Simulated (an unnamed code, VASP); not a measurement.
Ca: VASP beside the unnamed code

```xyz
6
Lattice="-3.6104 3.6104 5.0779 3.6104 -3.6104 5.0779 3.6104 3.6104 -5.0779" Properties=species:S:1:pos:R:3 pbc="T T T"
Ca    0.0000    0.0000    0.0000
Ca    0.0000    3.6104    2.5390
Ca    3.6104    1.8052    1.2695
Ca    1.8052    3.6104   -1.2695
Ca    1.8052    0.0000    3.8084
Ca    0.0000    1.8052    6.3474
```

Alike in both runs: functional PBE; k mesh 8 × 8 × 8; occupations gaussian, width 0.1 eV; no spin polarisation.

The unnamed code relaxed the structure, and its values are those at the end. VASP's run is a single point on that final structure, the one shown.

|  | VASP | unnamed code |
| --- | --- | --- |
| version | VASP 6.6.1 | unnamed code |
| potentials or method | VASP PAW PBE potentials, release 64 (Ca_sv) | scalar-relativistic, plane waves, PAW |
| plane-wave cutoff (eV) | 520 | 420 |
| valence electrons in the cell | 60 | 60 |

```tsv
	VASP	unnamed code	unnamed code less VASP
gap on the k mesh at the Fermi level (eV)	none	none	-
pressure (GPa)	0.0	0.0	-0.01
```

A gap of «none» marks a metal or a gap that the smearing closes.

Cost of the runs:

|  | VASP | unnamed code |
| --- | --- | --- |
| wall time | not given | 9.4 min |
| run on | 1 core | 1 thread |
| processor | Intel Xeon Platinum 8488C (Sapphire Rapids) | Arm Neoverse V1 |
| launch command | `mpirun -np 1 vasp_std > vasp.out` | `dft run input.yaml --threads 1 --pin off --max-ram 2560MiB --backend cpu --events-out ev --progress --plain --runs-dir out` |

Each run was timed once on a host shared with other jobs, which can slow it. The unnamed code's time covers its whole relaxation, of 17 steps. The unnamed code was a development build. These times show the scale of the cost.
